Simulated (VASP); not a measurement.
Set up this calculation in VASP 6.6.1, as the native input.

- Task: relaxation of cell and atoms
- Functional: PBE
- Potentials or basis: VASP PAW PBE potentials, release 64 (Sc_sv, In_d, Te, Se)
- Cutoff: 600 eV
- k mesh: 4 × 4 × 2
- Occupations: gaussian, width 0.15 eV
- Spin: no spin polarisation
- Dipole correction: no
- Further INCAR settings: ALGO = Normal; EDIFF = 1e-06; IBRION = 2; EDIFFG = -0.08; NSW = 36; ISIF = 3

The structure of ScInTeSe lies in POSCAR:

```
ScInTeSe
1.0
    4.0500000000      0.0000000000      0.0000000000
   -2.0250000000      3.5074028900      0.0000000000
    0.0000000000      0.0000000000      7.1500000000
Sc In Te Se
1 1 1 1
Direct
    0.0000000000      0.0000000000      0.0000000000
    0.0000000000      0.0000000000      0.5000000000
    0.3333333300      0.6666666700      0.2350000000
    0.6666666700      0.3333333300      0.8000000000
```

These files were run (other wordings do the same):

INCAR

```
SYSTEM = ScInTeSe
PREC = Accurate
ENCUT = 600
EDIFF = 1E-6
ISMEAR = 0
SIGMA = 0.15
LREAL = .FALSE.
LASPH = .TRUE.
NELM = 80
ALGO = Normal
ISIF = 3
LWAVE = .FALSE.
LCHARG = .FALSE.
GGA = PE
IBRION = 2
NSW = 36
EDIFFG = -0.08
```

KPOINTS

```
regular mesh
0
G
  4 4 2
  0 0 0
```

Potentials or basis: VASP PAW PBE potentials, release 64 (Sc_sv, In_d, Te, Se).

Launch:

```sh
$ cat potpaw_PBE.64/Sc_sv/POTCAR potpaw_PBE.64/In_d/POTCAR potpaw_PBE.64/Te/POTCAR potpaw_PBE.64/Se/POTCAR > POTCAR
$ mpirun -np 1 vasp_std > vasp.out
```

It gave:

```yaml
Relaxed_volume: 28.98 Å³/atom
Relaxed_cell: a = 4.113 Å, b = 4.113 Å, c = 7.915 Å, α = 90.00°, β = 90.00°, γ = 120.00°
Space_group_after_relaxing_to_0.1_Å: P3m1 (No. 156)
Energy_gained_by_relaxing: 117.8 meV/atom
Ionic_steps: 8
Pressure_after_relaxing: 0.1 GPa
Largest_force_after_relaxing: 0.059 eV/Å
Band_gap_on_the_k_mesh: zero (bands 18 and 19 overlap by 0.60 eV)
```

Caveat: the k points lie up to 0.44 Å⁻¹ apart in the final cell, too coarse for converged energies and pressures of a metal; spin-orbit coupling is left out, which moves the levels of the heavy elements; the relaxation stopped at a loose force limit of 0.08 eV/Å, so its end isn't a converged minimum.

It took 2.9 min on 1 thread of Intel(R) Xeon(R) Platinum 8259CL CPU @ 2.50GHz (Skylake/Cascade Lake) (shared host), peak memory 0.26 GiB.
